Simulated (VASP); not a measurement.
Runs of VASP 6.6.1 on Gd. The structure is that of space group Im-3m (No. 229), or close to it. The cells are those of the table. This isn't the form of Gd at room conditions, which is hcp.

| task | cell | gap on the mesh (eV) | pressure (GPa) | moment (μB) |
| --- | --- | --- | --- | --- |
| single point | a = 3.573 Å, angles 109.5°, 1 atom | none | -1.7 | 7.66 |
| electric field gradients | a = 3.480 Å, angles 109.5°, 1 atom | none | 0.7 | 7.65 |
| single point | a = 3.527 Å, angles 109.5°, 1 atom | none | (a) | 7.65 |
| single point | a = 3.504 Å, angles 109.5°, 1 atom | none | 0.1 | 7.65 |
| single point | a = 3.480 Å, angles 109.5°, 1 atom | none | 0.7 | 7.64 |
| single point | a = 3.433 Å, angles 109.5°, 1 atom | none | (b) | 7.64 |

Alike in all rows: level PBE; potentials or basis VASP PAW PBE potentials, release 64 (Gd); spin collinear, ferromagnetic start; k mesh 13 × 13 × 13; cutoff (eV) 520; smearing fermi-dirac 0.05 eV.

Question: Estimate the missing entries.

Answer: (a) -0.4; (b) 2.2.

Caveats: spin-orbit coupling is left out, which moves the levels of the heavy elements; semilocal functionals describe open f shells poorly, which spoils levels, moments and volumes.

A k mesh can miss the band edges, and the runs leave out spin-orbit coupling on Gd.

A gap of «none» marks levels without a gap at the run's occupations.

Timing: 6 timed runs behind this took 5.3 to 7.8 min of wall time each (median 7.1 min), on one MPI rank of virtual AMD Turin. Launch command: `mpirun -np 1 vasp_std > vasp.out`. The hosts were shared, so the times are rough.
